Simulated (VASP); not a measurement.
Wanted: the native input for a VASP 6.6.1 run.

| Item | Value |
| --- | --- |
| Task | electric field gradients |
| Functional | PBE |
| Potentials or basis | VASP PAW PBE potentials, release 64 (Bi_d, Te, Pb_d, S) |
| Cutoff | 520 eV |
| k mesh | 12 × 12 × 12 |
| Occupations | fermi-dirac, width 0.02 eV |
| Spin | no spin polarisation |
| Dipole correction | no |
| Further INCAR settings | ALGO = Normal; EDIFF = 1e-08; NBANDS = 43 |

The structure of Bi2Te2PbS2 lies in POSCAR:

```
Bi2Te2PbS2
1.0
    2.1350489009      1.2326710576     13.4709600000
   -2.1350489009      1.2326710576     13.4709600000
    0.0000000000     -2.4653421153     13.4709600000
Bi Te Pb S
2 2 1 2
Direct
    0.5813900000      0.5813900000      0.5813900000
    0.4186100000      0.4186100000      0.4186100000
    0.8706600000      0.8706600000      0.8706600000
    0.1293400000      0.1293400000      0.1293400000
    0.0000000000      0.0000000000      0.0000000000
    0.2913400000      0.2913400000      0.2913400000
    0.7086600000      0.7086600000      0.7086600000
```

One way to write it, as run:

INCAR

```
ALGO = Normal ; EDIFF = 1E-8
ENCUT = 520 ; GGA = PE
ISIF = 2 ; ISMEAR = -1
KPAR = 4 ; LASPH = True
LCHARG = False ; LEFG = True
LREAL = False ; LWAVE = False
NBANDS = 43 ; NELM = 60
PREC = Accurate ; SIGMA = 0.02
```

KPOINTS

```
k-points
0
Gamma
  12 12 12
```

Potentials or basis: VASP PAW PBE potentials, release 64 (Bi_d, Te, Pb_d, S).

Command:

```bash
$ cat potpaw_PBE.64/Bi_d/POTCAR potpaw_PBE.64/Te/POTCAR potpaw_PBE.64/Pb_d/POTCAR potpaw_PBE.64/S/POTCAR > POTCAR
$ mpirun -np 4 vasp_std > vasp.out
```

It gave:

| Quantity | Value |
| --- | --- |
| Pressure | 1.0 GPa |
| Largest force | 0.073 eV/Å |
| Band gap on the k mesh | 0.32 eV |
| Largest electric field gradient by atom | Bi -5.4; Te +2.1; Pb +6.1; S +0.3 V/Å² |

Caveat: without QUAD_EFG the Cq values of the log hold for a quadrupole moment of 1 mb, not for the nuclei; spin-orbit coupling is left out, which moves the levels of the heavy elements.

Wall time 2.5 h on 4 MPI ranks on Intel(R) Xeon(R) Platinum 8259CL CPU @ 2.50GHz (Skylake/Cascade Lake) (shared host), peak memory 3.3 GiB a rank.
